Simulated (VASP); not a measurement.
# Bi (R-3m) in VASP: notebook

Runs on Bi. Level: PBE. Tasks: single point, relaxation of cell and atoms.

Everything below comes from runs of VASP 6.6.1. Logs are shortened: lines on timing, memory, paths and dates and some standing lists are left out, and cuts for length are marked.

## (1) The cell of the first run

Symmetry: R-3m, No. 166, trigonal system. Conventional cell: a = 4.535 Å, b = 4.535 Å, c = 11.814 Å, α = 90.00°, β = 90.00°, γ = 120.00°. Bi (site symmetry 3m) has 6 Bi at 3.06 to 3.52 Å within 4.0 Å.

## (2) Single point, PBE

Contents of INCAR:

```
SYSTEM = Bi
PREC = Accurate
ENCUT = 520
EDIFF = 1E-7
ISMEAR = 0
SIGMA = 0.1
LREAL = .False.
LASPH = .True.
NELM = 60
ALGO = Normal
ISIF = 2
LWAVE = .False.
LCHARG = .False.
GGA = PE
NBANDS = 22
```

Contents of KPOINTS:

```
Automatic mesh
0
Gamma
  6 6 6
  0 0 0
```

Contents of POSCAR:

```
Bi
1.0
    2.2675000000      1.3091417354      3.9380000000
   -2.2675000000      1.3091417354      3.9380000000
    0.0000000000     -2.6182834708      3.9380000000
Bi
2
Direct
    0.2340000000      0.2340000000      0.2340000000
    0.7660000000      0.7660000000      0.7660000000
```

Potentials or basis: VASP PAW PBE potentials, release 64 (Bi_d).

Started as:

```bash
cat potpaw_PBE.64/Bi_d/POTCAR > POTCAR
mpirun -np 1 vasp_std > vasp.out
```

OUTCAR:

```text
SYSTEM = Bi
   PREC = Accurate
   ENCUT = 520
   EDIFF = 1E-7
   ISMEAR = 0
   LREAL = .False.
   LASPH = .True.
   NELM = 60
   ISIF = 2
   GGA = PE

 ion  position               nearest neighbor table
   1  0.234  0.234  0.234-   2 3.06   2 3.06   2 3.06   2 3.52   2 3.52   2 3.52
   2  0.766  0.766  0.766-   1 3.06   1 3.06   1 3.06   1 3.52   1 3.52   1 3.52

  LATTYP: Found a trigonal (rhomboedric) cell.
 ALAT       =     4.7289800521
 COS(alpha) =     0.5401781303

  Lattice vectors:

 A1 = (   2.2675000000,   1.3091417354,   3.9380000000)
 A2 = (  -2.2675000000,   1.3091417354,   3.9380000000)
 A3 = (   0.0000000000,  -2.6182834708,   3.9380000000)

Analysis of symmetry for initial positions (statically):
=====================================================================
 Subroutine PRICEL returns:
 Original cell was already a primitive cell.

 Routine SETGRP: Setting up the symmetry group for a
 trigonal (rhombohedral) supercell.

 Subroutine GETGRP returns: Found 12 space group operations
 (whereof 12 operations were pure point group operations)
 out of a pool of 12 trial point group operations.

The static configuration has the point symmetry D_3d.

Analysis of symmetry for dynamics (positions and initial velocities):
=====================================================================
 Subroutine PRICEL returns:
 Original cell was already a primitive cell.

 Routine SETGRP: Setting up the symmetry group for a
 trigonal (rhombohedral) supercell.

 Subroutine GETGRP returns: Found 12 space group operations
 (whereof 12 operations were pure point group operations)
 out of a pool of 12 trial point group operations.

The dynamic configuration has the point symmetry D_3d.

 Subroutine INISYM returns: Found 12 space group operations
 (whereof 12 operations are pure point group operations),
 and found     1 'primitive' translations

----------------------------------------------------------------------------------------

                                     Primitive cell

  volume of cell :      70.1392

  direct lattice vectors                    reciprocal lattice vectors
     2.267500000  1.309141735  3.938000000     0.220507166  0.127309872  0.084645336
    -2.267500000  1.309141735  3.938000000    -0.220507166  0.127309872  0.084645336
     0.000000000 -2.618283471  3.938000000     0.000000000 -0.254619744  0.084645336

  length of vectors
     4.728980052  4.728980052  4.728980052     0.268320791  0.268320791  0.268320791

  position of ions in fractional coordinates (direct lattice)
     0.234000000  0.234000000  0.234000000
     0.766000000  0.766000000  0.766000000

  ion indices of the primitive-cell ions
   primitive index   ion index
                 1           1
                 2           2

----------------------------------------------------------------------------------------

 KPOINTS: Automatic mesh

Automatic generation of k-mesh.
 Grid dimensions read from file:
 generate k-points for:    6    6    6

 Generating k-lattice:

  Cartesian coordinates                     Fractional coordinates (reciprocal lattice)
     0.036751194  0.021218312  0.014107556     0.166666667 -0.000000000  0.000000000
    -0.036751194  0.021218312  0.014107556    -0.000000000  0.166666667  0.000000000
     0.000000000 -0.042436624  0.014107556     0.000000000  0.000000000  0.166666667

  Length of vectors
     0.044720132  0.044720132  0.044720132

  Shift w.r.t. Gamma in fractional coordinates (k-lattice)
     0.000000000  0.000000000  0.000000000

 Subroutine IBZKPT returns following result:
 ===========================================

 Found     32 irreducible k-points:

 Following reciprocal coordinates:
            Coordinates               Weight
  0.000000  0.000000  0.000000      1.000000
  0.166667  0.000000 -0.000000      6.000000
  0.333333  0.000000  0.000000      6.000000
  0.500000  0.000000  0.000000      3.000000
  0.166667  0.166667 -0.000000      6.000000
  0.333333  0.166667  0.000000     12.000000
[... 16 lines left out ...]
  0.500000  0.500000  0.166667      6.000000
 -0.333333  0.500000  0.166667     12.000000
 [... further k-points ...]
   k-points           NKPTS =     32   k-points in BZ     NKDIM =     32   number of bands    NBANDS=     22
   number of dos      NEDOS =    301   number of ions     NIONS =      2
   total plane-waves  NPLWV =  46656
   dimension x,y,z NGX =    36 NGY =   36 NGZ =   36
   dimension x,y,z NGXF=    72 NGYF=   72 NGZF=   72
   ions per type =               2
   NGX,Y,Z   is equivalent  to a cutoff of  12.66, 12.66, 12.66 a.u.
   NGXF,Y,Z  is equivalent  to a cutoff of  25.31, 25.31, 25.31 a.u.
 SYSTEM =  Bi
   PREC   = accura    normal or accurate (medium, high low for compatibility)
   ISTART =      0    job   : 0-new  1-cont  2-samecut
   ICHARG =      2    charge: 1-file 2-atom 10-const
   ISPIN  =      1    spin polarized calculation?
   LNONCOLLINEAR =      F non collinear calculations
[... 29 lines left out ...]
   GGA     = PE    functional components
   LHFCALC =     F    Hartree Fock is set to
   AEXX    =    0.0000 exact exchange contribution
   IVDW    =     0    specifies the selected vdW correction
   LEPSILON=     F    determine dielectric tensor
   LRPA    =     F    only Hartree local field effects (RPA)
 non-spin polarized calculation
 Gauss-broadening in eV      SIGMA  =   0.10
  energy-cutoff  :      520.00
  volume of cell :       70.14
 maximum number of plane-waves:      1934
   NGX = 17   NGY = 17   NGZ = 17

 number of electron      30.0000004 magnetization

 Free energy of the ion-electron system (eV)
  ---------------------------------------------------
  ext. energy  EPLUGINS =         0.00000000
  ---------------------------------------------------
  free energy    TOTEN  =        -7.77560424 eV

  energy without entropy =       -7.77312106  energy(sigma->0) =       -7.77436265

 E-fermi :   6.2957     XC(G=0):  -9.5460

 val. band max:        6.2659267468   @ k =  -0.3333   0.5000   0.3333
 cond. band min:       6.9021080742   @ k =   0.3333   0.1667   0.1667
 fundamental gap:      0.6361813275
 Fermi energy:         6.2957277944

 k-point     1 :       0.0000    0.0000    0.0000
  band No.  band energies     occupation
      1     -16.5611      2.00000
      2     -16.5611      2.00000
      3     -16.4087      2.00000
      4     -16.4087      2.00000
      5     -16.3920      2.00000
      6     -16.2220      2.00000
[... 14 lines left out ...]
     21      12.1626      0.00000
     22      12.4948      0.00000

 k-point     2 :       0.1667    0.0000   -0.0000
  band No.  band energies     occupation
      1     -16.5414      2.00000
      2     -16.5355      2.00000
      3     -16.4001      2.00000
      4     -16.3932      2.00000
      5     -16.3782      2.00000
      6     -16.2354      2.00000
[... 14 lines left out ...]
     21      12.5050      0.00000
     22      14.3203      0.00000

 k-point     3 :       0.3333    0.0000    0.0000
  band No.  band energies     occupation
      1     -16.4938      2.00000
      2     -16.4660      2.00000
      3     -16.3829      2.00000
      4     -16.3533      2.00000
      5     -16.3389      2.00000
      6     -16.2794      2.00000
[... 14 lines left out ...]
     21      13.8891      0.00000
     22      16.7024      0.00000

 k-point     4 :       0.5000    0.0000    0.0000
  band No.  band energies     occupation
      1     -16.4625      2.00000
      2     -16.3927      2.00000
      3     -16.3721      2.00000
      4     -16.3508      2.00000
      5     -16.3129      2.00000
      6     -16.2975      2.00000
[... 14 lines left out ...]
     21      15.4664      0.00000
     22      15.7201      0.00000

 k-point     5 :       0.1667    0.1667   -0.0000
  band No.  band energies     occupation
      1     -16.5577      2.00000
      2     -16.5103      2.00000
      3     -16.4084      2.00000
      4     -16.3857      2.00000
      5     -16.3719      2.00000
      6     -16.2408      2.00000
[... 417 lines left out ...]
 k-point    22 :      -0.1667    0.3333    0.1667
  band No.  band energies     occupation
      1     -16.5217      2.00000
      2     -16.3977      2.00000
      3     -16.3833      2.00000
      4     -16.3461      2.00000
      5     -16.3228      2.00000
      6     -16.2952      2.00000
[... 14 lines left out ...]
     21      14.8662      0.00000
     22      15.5588      0.00000

 k-point    23 :       0.5000    0.5000    0.1667
  band No.  band energies     occupation
      1     -16.5310      2.00000
      2     -16.4308      2.00000
      3     -16.4065      2.00000
      4     -16.3355      2.00000
      5     -16.3264      2.00000
      6     -16.2766      2.00000
[... 14 lines left out ...]
     21      15.7345      0.00000
     22      16.6373      0.00000

 k-point    24 :      -0.3333    0.5000    0.1667
  band No.  band energies     occupation
      1     -16.5195      2.00000
      2     -16.4252      2.00000
      3     -16.3921      2.00000
      4     -16.3422      2.00000
      5     -16.3056      2.00000
      6     -16.2941      2.00000
[... 14 lines left out ...]
     21      16.3412      0.00000
     22      16.7053      0.00000

 [... further k-points ...]
[... 5 lines left out ...]
  --------------------------------------------------------------------------------------
  -------------------------------------------------------------------------------------
  Total        0.9005430      0.9005430      0.9549759      0.0000000      0.0000000     -0.0000000
  in kB       20.5709381     20.5709381     21.8143389      0.0000000      0.0000000     -0.0000000
  external PRESSURE =      20.9854050 kB  Pullay stress =       0.0000000 kB

 VOLUME and BASIS-vectors are now :
 -----------------------------------------------------------------------------
  energy-cutoff  :      520.00
  volume of cell :       70.14
      direct lattice vectors                 reciprocal lattice vectors
     2.267500000  1.309141735  3.938000000     0.220507166  0.127309872  0.084645336
    -2.267500000  1.309141735  3.938000000    -0.220507166  0.127309872  0.084645336
     0.000000000 -2.618283471  3.938000000     0.000000000 -0.254619744  0.084645336

 POSITION                                       TOTAL-FORCE (eV/Angst)
 -----------------------------------------------------------------------------------
      0.00000      0.00000      2.76448         0.000000      0.000000      0.125997
      0.00000      0.00000      9.04952         0.000000      0.000000     -0.125997
 -----------------------------------------------------------------------------------
    total drift:                               -0.000000      0.000000     -0.000000

  FREE ENERGIE OF THE ION-ELECTRON SYSTEM (eV)
  ---------------------------------------------------
  free  energy   TOTEN  =        -7.7756042418 eV

  energy  without entropy=       -7.7731210611  energy(sigma->0) =       -7.77436265
```

Run time: 41 s. Hardware: 1 thread of Intel Xeon Platinum 8488C (Sapphire Rapids), shared host; peak memory 0.21 GiB.

What came out:

```yaml
Free_energy: -7.7756 eV
Pressure: 2.1 GPa
Largest_force: 0.126 eV/Å
Band_gap_on_the_k_mesh: zero (bands 15 and 16 overlap by 0.14 eV)
```

Forces on the atoms (eV/Å):
```
Bi   0.000  0.000  0.126
Bi   0.000  0.000 -0.126
```

Caveat: spin-orbit coupling is left out, which moves the levels of the heavy elements.

## (3) Single point, PBE

This run uses another cell than the first one, of 36.91 Å³/atom.

Contents of INCAR:

```
SYSTEM = Bi
ALGO     = Fast           ! electronic algorithm
EDIFF    = 1E-7           ! SCF threshold, eV
ENCUT    = 520            ! plane-wave cutoff, eV
GGA      = PE             ! functional
ISIF     = 2              ! what is computed and relaxed
ISMEAR   = 0              ! smearing method
LASPH    = .True.         ! aspherical terms in the spheres
LCHARG   = .False.        ! write CHGCAR
LREAL    = .False.        ! projectors in reciprocal space
LWAVE    = .False.        ! write WAVECAR
NBANDS   = 22             ! bands
NELM     = 80             ! most SCF steps
PREC     = Accurate       ! precision mode
SIGMA    = 0.1            ! smearing width, eV
```

Contents of KPOINTS:

```
k-points
0
Gamma
  12 12 12
  0 0 0
```

Contents of POSCAR:

```
Bi
1.0
    2.2913169413      1.3228924529      4.0591989733
   -2.2913169413      1.3228924529      4.0591989733
    0.0000000000     -2.6457849057      4.0591989733
Bi
2
Direct
    0.2335666521      0.2335666521      0.2335666521
    0.7664333479      0.7664333479      0.7664333479
```

Potentials or basis: VASP PAW PBE potentials, release 64 (Bi_d).

Started as:

```bash
cat potpaw_PBE.64/Bi_d/POTCAR > POTCAR
mpirun -np 1 vasp_std > vasp.out
```

It took 6.9 min on 1 thread of Intel Xeon Platinum 8488C (Sapphire Rapids), shared host; peak memory 0.37 GiB.

Results (log left out):

```
Free energy            : -7.7748 eV
Pressure               : -0.1 GPa
Largest force          : 0.009 eV/Å
Band gap on the k mesh : zero (bands 15 and 16 overlap by 0.21 eV)
```

Forces on the atoms (eV/Å):
```
Bi   0.000  0.000  0.009
Bi   0.000  0.000 -0.009
```

Levels at points of the mesh, in eV from the Fermi level:
```
           k point  band 13  band 14  band 15  band 16  band 17  band 18
(0.00, 0.00, 0.00)    -1.46    -1.07    -1.07     2.42     2.87     2.87
(0.50, 0.00, 0.00)    -1.37    -1.12    -0.28    -0.19     0.55     1.11
(0.50, 0.50, 0.00)    -4.40    -2.86    -2.66     2.44     4.69     5.28
(0.50, 0.50, 0.50)    -0.86    -0.51    -0.51     0.78     0.81     0.81
```

Caveat: spin-orbit coupling is left out, which moves the levels of the heavy elements.

## (4) Single point, PBE

This run uses another cell than the first one, of 36.86 Å³/atom.

Contents of INCAR:

```
SYSTEM = Bi
PREC = Accurate
ENCUT = 520
EDIFF = 1E-6
ISMEAR = -1
SIGMA = 0.15
LREAL = .False.
LASPH = .True.
NELM = 100
ALGO = Fast
ISIF = 2
LWAVE = .False.
LCHARG = .False.
GGA = PE
NBANDS = 22
```

Contents of KPOINTS:

```
Automatic mesh
0
Gamma
  12 12 12
  0 0 0
```

Contents of POSCAR:

```
Bi
1.0
    2.2908130454      1.3226015284      4.0547680982
   -2.2908130454      1.3226015284      4.0547680982
    0.0000000000     -2.6452030568      4.0547680982
Bi
2
Direct
    0.2339129450      0.2339129450      0.2339129450
    0.7660870550      0.7660870550      0.7660870550
```

Started as:

```bash
cat potpaw_PBE.64/Bi_d/POTCAR > POTCAR
mpirun -np 1 vasp_std > vasp.out
```

Run time: 4.2 min. Hardware: 1 thread of Intel Xeon Platinum 8488C (Sapphire Rapids), shared host; peak memory 0.37 GiB.

Results (log left out):

```
Free energy            : -7.7874 eV
Pressure               : 0.0 GPa
Largest force          : 0.007 eV/Å
Band gap on the k mesh : zero (bands 15 and 16 overlap by 0.20 eV)
```

Forces on the atoms (eV/Å):
```
Bi   0.000  0.000  0.007
Bi   0.000  0.000 -0.007
```

Levels at points of the mesh, in eV from the Fermi level:
```tsv
k point	band 12	band 13	band 14	band 15	band 16	band 17	band 18	band 19
(0.00, 0.00, 0.00)	-7.72	-1.57	-1.16	-1.16	2.35	2.78	2.78	5.53
(0.50, 0.00, 0.00)	-10.45	-1.45	-1.19	-0.38	-0.28	0.43	0.99	7.23
(0.50, 0.50, 0.00)	-9.53	-4.50	-2.96	-2.76	2.36	4.60	5.18	6.26
(0.50, 0.50, 0.50)	-9.89	-0.94	-0.59	-0.59	0.67	0.70	0.70	6.76
```

Caveat: spin-orbit coupling is left out, which moves the levels of the heavy elements.

## (5) Relaxation of cell and atoms, PBE

Contents of INCAR:

```
ALGO = Fast
EDIFF = 1E-7
EDIFFG = -0.002
ENCUT = 600
GGA = PE
IBRION = 2
ISIF = 3
ISMEAR = 0
LASPH = T
LCHARG = F
LREAL = F
LWAVE = F
NELM = 100
NSW = 100
PREC = Accurate
SIGMA = 0.1
```

Contents of KPOINTS:

```
k-points
0
Gamma
  12 12 12
```

Contents of POSCAR:

```
Bi
1.0
    2.2675000000      1.3091417354      3.9380000000
   -2.2675000000      1.3091417354      3.9380000000
    0.0000000000     -2.6182834708      3.9380000000
Bi
2
Direct
    0.2340000000      0.2340000000      0.2340000000
    0.7660000000      0.7660000000      0.7660000000
```

Started as:

```bash
cat potpaw_PBE.64/Bi_d/POTCAR > POTCAR
mpirun -np 1 vasp_std > vasp.out
```

Run time: 65 min. Hardware: 1 thread of Intel Xeon Platinum 8488C (Sapphire Rapids), shared host; peak memory 0.46 GiB.

It converged, with:

| Property | Result |
| --- | --- |
| Free energy | -7.7742 eV |
| Relaxed volume | 36.82 Å³/atom |
| Relaxed cell | a = 4.837 Å, b = 4.837 Å, c = 4.837 Å, α = 56.54°, β = 56.54°, γ = 56.54° |
| Space group after relaxing (to 0.1 Å) | R-3m (No. 166) |
| Energy gained by relaxing | 11.4 meV/atom |
| Ionic steps | 20 |
| Pressure after relaxing | 0.0 GPa |
| Band gap on the k mesh | zero (bands 15 and 16 overlap by 0.20 eV) |

Step by step:
```
step  energy change (eV)  largest force (eV/Å)  pressure (GPa)  volume (Å³)
   1              0.0000                0.2315            2.20        70.14
   2             -0.0140                0.1521           -1.14        75.15
   3             -0.0218                0.0159            0.00        73.20
   4             -0.0218                0.0107            0.03        73.14
   5             -0.0221                0.0146            0.05        73.18
   6             -0.0224                0.0218            0.06        73.24
   7             -0.0224                0.0359            0.07        73.37
   8             -0.0225                0.0297            0.05        73.31
   9             -0.0227                0.0242           -0.03        73.55
  10             -0.0227                0.0226           -0.06        73.64
  11             -0.0228                0.0071            0.05        73.57
  12             -0.0228                0.0026            0.03        73.59
  13             -0.0228                0.0043            0.01        73.67
  14             -0.0228                0.0001           -0.01        73.63
  15             -0.0228                0.0003            0.01        73.62
  16             -0.0228                0.0015            0.01        73.62
  17             -0.0228                0.0013            0.02        73.62
  18             -0.0228                0.0040           -0.02        73.67
  19             -0.0228                0.0003           -0.01        73.64
  20             -0.0228                0.0016            0.00        73.64
```

Final structure:
```
Bi
1.0
     2.29115    1.32280    4.04948
    -2.29115    1.32280    4.04948
     0.00000   -2.64559    4.04948
Bi
2
Direct
  0.23381 0.23381 0.23381
  0.76619 0.76619 0.76619
```

Levels at points of the mesh, in eV from the Fermi level:
```csv
k point,band 11,band 12,band 13,band 14,band 15,band 16,band 17,band 18,band 19
"(0.00, 0.00, 0.00)",-12.80,-7.62,-1.46,-1.08,-1.08,2.44,2.88,2.88,5.63
"(0.50, 0.00, 0.00)",-11.00,-10.36,-1.35,-1.11,-0.28,-0.19,0.54,1.09,7.34
"(0.50, 0.50, 0.00)",-11.11,-9.44,-4.41,-2.86,-2.67,2.45,4.70,5.28,6.37
"(0.50, 0.50, 0.50)",-11.70,-9.79,-0.86,-0.51,-0.51,0.76,0.79,0.79,6.86
```

Caveat: spin-orbit coupling is left out, which moves the levels of the heavy elements. PBE usually gives volumes a little too large and moduli too small.

## (6) Summary

| task | cell | k mesh | cutoff (eV) | smearing | gap on the mesh (eV) | pressure (GPa) | largest force (eV/Å) |
| --- | --- | --- | --- | --- | --- | --- | --- |
| single point | a = 4.729 Å, angles 57.3°, 2 atoms, atomic positions A | 6 × 6 × 6 | 520 | gaussian 0.1 eV | none | 2.1 | 0.13 |
| single point | a = 4.845 Å, angles 56.4°, 2 atoms, atomic positions B | 12 × 12 × 12 | 520 | gaussian 0.1 eV | none | -0.1 | 0.01 |
| single point | a = 4.841 Å, angles 56.5°, 2 atoms, atomic positions C | 12 × 12 × 12 | 520 | fermi-dirac 0.15 eV | none | 0.0 | 0.01 |
| relaxation of cell and atoms | relaxed from a = 4.729 Å, angles 57.3°, 2 atoms, atomic positions A | 12 × 12 × 12 | 600 | gaussian 0.1 eV | none | 0.0 | - |

Alike in all rows: level PBE; potentials or basis VASP PAW PBE potentials, release 64 (Bi_d); no spin polarisation.

Caveats: spin-orbit coupling is left out, which moves the levels of the heavy elements.

Total energies depend on the potentials used, so only differences within one code and one set of settings carry meaning.

The gap in the log of VASP goes by the Fermi energy; the results here count the filled bands.